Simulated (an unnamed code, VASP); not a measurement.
Two plane-wave programs on Ca3Cl2

```
CELL_PARAMETERS angstrom
5.58189 0.00000 0.00000
0.00000 5.58189 0.00000
0.00000 0.00000 5.69840
ATOMIC_POSITIONS crystal
Ca 0.50000 0.50000 0.00000
Ca 0.50000 0.00000 0.50000
Ca 0.00000 0.50000 0.50000
Cl 0.50000 0.00000 0.00000
Cl 0.00000 0.50000 0.00000
```

Alike in both runs: functional PBE; k mesh 8 × 8 × 8; occupations gaussian, width 0.1 eV; no spin polarisation.

The unnamed code relaxed the structure, and its values are those at the end. VASP's run is a single point on that final structure, the one shown.

|  | VASP | unnamed code |
| --- | --- | --- |
| version | VASP 6.6.1 | unnamed code |
| potentials or method | VASP PAW PBE potentials, release 64 (Ca_sv, Cl) | scalar-relativistic, plane waves, PAW |
| plane-wave cutoff (eV) | 520 | 420 |
| valence electrons in the cell | 44 | 44 |

|  | VASP | unnamed code | unnamed code less VASP |
| --- | --- | --- | --- |
| gap on the k mesh at the Fermi level (eV) | none | none | - |
| pressure (GPa) | 0.1 | 0.0 | -0.04 |

A gap of «none» marks a metal or a gap that the smearing closes.

Time and hardware:

|  | unnamed code | VASP |
| --- | --- | --- |
| wall time | 47 s | not given |
| run on | 1 thread | 1 core |
| processor | Arm Neoverse V1 | Intel Xeon 6975P-C (Granite Rapids) |
| launch command | `dft run input.yaml --threads 1 --pin off --max-ram 2560MiB --backend cpu --events-out ev --progress --plain --runs-dir out` | `mpirun -np 1 vasp_std > vasp.out` |

Each run was timed once on a shared host, so it is rough. The unnamed code's time covers its whole relaxation, of 2 steps. The unnamed code was a development build.
